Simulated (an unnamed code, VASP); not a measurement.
# BaS in VASP and in the unnamed code

Contents of INCAR:

```
  ALGO = Normal
  EDIFF = 1E-6
  ENCUT = 500
  GGA = PE
  GGA_COMPAT = F
  ISIF = 2
  ISMEAR = -1
  LASPH = T
  LCHARG = F
  LREAL = F
  LWAVE = F
  NBANDS = 15
  NELM = 120
  PREC = Accurate
  SIGMA = 0.02
```

KPOINTS

```
k-points
0
Gamma
  6 6 6
```

The input POSCAR:

```
BaS
1.0
    0.0000000000      3.5623485945      3.5194117709
    3.5623485945      0.0000000000      3.5194117709
    3.5623485945      3.5623485945      0.0000000000
Ba S
1 1
Direct
    0.0000000000      0.0000000000      0.0000000000
    0.2500000000      0.2500000000      0.2500000000
```

Input for the unnamed code:

```yaml
crystal:
  lattice:
    - [0.0, 3.5623485945, 3.5194117709]
    - [3.5623485945, 0.0, 3.5194117709]
    - [3.5623485945, 3.5623485945, 0.0]
  atoms:
    - { symbol: Ba, position: [0.0, 0.0, 0.0] }
    - { symbol: S, position: [0.25, 0.25, 0.25] }
kpoints:
  mp_grid: { grid: [6, 6, 6] }
  band_path:
    path:
      - [0.0, 0.0, 0.0]
      - [-0.5, -0.5, 0.0]
      - [-0.375, -0.375, 0.25]
      - [-0.375, 0.0, 0.375]
      - [0.0, 0.0, 0.5]
      - [-0.5, -0.25, 0.25]
      - [0.25, -0.25, -0.5]
    npoints: 1
hamiltonian:
  xc: pbe
scf:
  occupations: { method: fermi_dirac, width: 0.02 }
  n_extra_bands: 4
output:
  forces: true
  stress: true
  eigenvalues: true
```

Change from the starting cell: biaxial_xy strain +1.2%.

Alike in both runs: task single point; functional PBE; k mesh 6 × 6 × 6; occupations fermi-dirac, width 0.02 eV; no spin polarisation.

|  | VASP | unnamed code |
| --- | --- | --- |
| version | VASP 6.6.1 | unnamed code |
| potentials or method | VASP PAW PBE potentials, release 64 (Ba_sv, S) | plane waves, PAW |
| plane-wave cutoff (eV) | 500 | 420 |
| valence electrons in the cell | 16 | 16 |

|  | VASP | unnamed code | unnamed code less VASP |
| --- | --- | --- | --- |
| gap on the k mesh at the Fermi level (eV) | 2.72 | 2.70 | -0.013 |
| pressure (GPa) | -0.3 | -0.7 | -0.37 |

Spin-orbit coupling is off throughout.

Run times:

|  | VASP | unnamed code |
| --- | --- | --- |
| wall time | not given | 4.6 s |
| run on | 1 core | 4 threads |
| processor | Intel Xeon Platinum 8488C (Sapphire Rapids) | not recorded |
| launch command | `mpirun -np 1 vasp_std > vasp.out` | `dft run input.yaml --threads 4 --pin off --max-ram 3686MiB --backend cpu --events-out ev --progress --plain --runs-dir out` |

Each time is that of a single run on a host shared with other jobs, which can slow it. A time includes anything else that the run computed. The unnamed code was a development build. These times show the scale of the cost.
